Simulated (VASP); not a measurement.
A run of VASP 6.6.1 is set up as follows.

Contents of INCAR:

```
PREC = Accurate ; ENCUT = 500
EDIFF = 1E-6 ; ISMEAR = 0
SIGMA = 0.02 ; LREAL = F
LASPH = T ; NELM = 120
ALGO = Normal ; ISIF = 2
LWAVE = F ; LCHARG = T
GGA = PE ; IVDW = 12
LELF = T ; LVHAR = T
NBANDS = 17 ; GGA_COMPAT = F
```

The input KPOINTS:

```
regular mesh
0
Gamma
  10 10 10
```

POSCAR

```
PbS
1.0
    0.0000000000      2.9672171070      2.9672171070
    2.9672171070      0.0000000000      2.9672171070
    2.9672171070      2.9672171070      0.0000000000
Pb S
1 1
Direct
    0.5000000000      0.5000000000      0.5000000000
    0.0000000000      0.0000000000      0.0000000000
```

Potentials or basis: VASP PAW PBE potentials, release 64 (Pb_d, S).

Run with:

```bash
$ cat potpaw_PBE.64/Pb_d/POTCAR potpaw_PBE.64/S/POTCAR > POTCAR
$ mpirun -np 1 vasp_std > vasp.out
```

**Question.** What does it give for the pressure?

**Answer.** -0.1 GPa.

**Question.** Predict the dispersion energy per atom.

**Answer.** -0.347 eV.

Cost: the PBE+D3(BJ) single point behind this (2 atoms in its input) needed 54 s (wall time) on one MPI rank of Intel Xeon (Emerald Rapids). The host was shared, so the time is rough.
